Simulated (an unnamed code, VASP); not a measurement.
## Two plane-wave programs on As

The input POSCAR:

```
As
1.0
    3.5716242608      0.0000000000      0.0000000000
   -1.7858121304      3.0931173426      0.0000000000
    0.0000000000      0.0000000000     28.5742413760
As
2
Direct
    0.3333333333      0.6666666667      0.4755450732
    0.6666666667      0.3333333333      0.5244549268
```

Contents of INCAR.step1:

```
SYSTEM = As
PREC     = Accurate       ! precision mode
ENCUT    = 440            ! plane-wave cutoff, eV
ISMEAR   = 0              ! smearing method
SIGMA    = 0.02           ! smearing width, eV
LREAL    = .False.        ! projectors in reciprocal space
LASPH    = .True.         ! aspherical terms in the spheres
NELM     = 120            ! most SCF steps
LDIPOL   = .True.       
IDIPOL   = 3            
DIPOL    = 0.5 0.5 0.500
NBANDS   = 22             ! bands
GGA      = PE             ! functional
ALGO     = Normal         ! electronic algorithm
EDIFF    = 1E-5           ! SCF threshold, eV
LWAVE    = .True.         ! write WAVECAR
LCHARG   = .False.        ! write CHGCAR
GGA_COMPAT= .False.      
NELMDL   = -8
```

File INCAR.step2:

```
SYSTEM = As
PREC     = Accurate       ! precision mode
ENCUT    = 440            ! plane-wave cutoff, eV
EDIFF    = 1E-6           ! SCF threshold, eV
ISMEAR   = 0              ! smearing method
SIGMA    = 0.02           ! smearing width, eV
LREAL    = .False.        ! projectors in reciprocal space
LASPH    = .True.         ! aspherical terms in the spheres
NELM     = 120            ! most SCF steps
ALGO     = Normal         ! electronic algorithm
ISIF     = 2              ! what is computed and relaxed
LWAVE    = .False.        ! write WAVECAR
LCHARG   = .False.        ! write CHGCAR
LDIPOL   = .True.       
IDIPOL   = 3            
DIPOL    = 0.5 0.5 0.500
METAGGA  = R2SCAN         ! meta-GGA
LMIXTAU  = .True.       
NBANDS   = 22             ! bands
ISTART   = 1            
GGA_COMPAT= .False.
```

File KPOINTS:

```
Automatic mesh
0
Gamma
  9 9 1
  0 0 0
```

Input for the unnamed code:

```yaml
crystal:
  lattice:
    - [3.5716242608, 0.0, 0.0]
    - [-1.7858121304, 3.0931173426, 0.0]
    - [0.0, 0.0, 28.574241376]
  atoms:
    - { symbol: As, position: [0.3333333333, 0.6666666667, 0.4755450732] }
    - { symbol: As, position: [0.6666666667, 0.3333333333, 0.5244549268] }
  periodic: [true, true, false]
basis:
  ecutwfc: 500
kpoints:
  mp_grid: { grid: [9, 9, 1] }
  band_path:
    path:
      - [0, 0, 0]
      - [0.5, 0, 0]
      - [0.333333333333, 0.333333333333, 0]
      - [0, 0, 0]
    npoints: 8
hamiltonian:
  xc: r2scan
scf:
  occupations: { method: gaussian, width: 0.02 }
output:
  forces: true
  stress: true
  eigenvalues: true
  populations: true
```

Alike in both runs: task single point; functional r2SCAN; k mesh 9 × 9 × 1; occupations gaussian, width 0.02 eV; no spin polarisation.

|  | VASP | unnamed code |
| --- | --- | --- |
| version | VASP 6.6.1 | unnamed code |
| potentials or method | VASP PAW PBE potentials, release 64 (As_d) | scalar-relativistic, plane waves, PAW |
| plane-wave cutoff (eV) | 440 | 500 |
| valence electrons in the cell | 30 | 30 |

The unnamed code gave:

```
gap on the k mesh at the Fermi level (eV) : 1.85
least direct gap on the mesh (eV)         : 2.51
rms of the force components (eV/Å)        : 0.217
```

Estimate VASP's values.

gap on the k mesh at the Fermi level (eV): 1.84; least direct gap on the mesh (eV): 2.47; rms of the force components (eV/Å): 0.199.

VASP's potentials were made for PBE, not for r2SCAN. Atom by atom the forces differ by 0.018 eV/Å (rms over components).
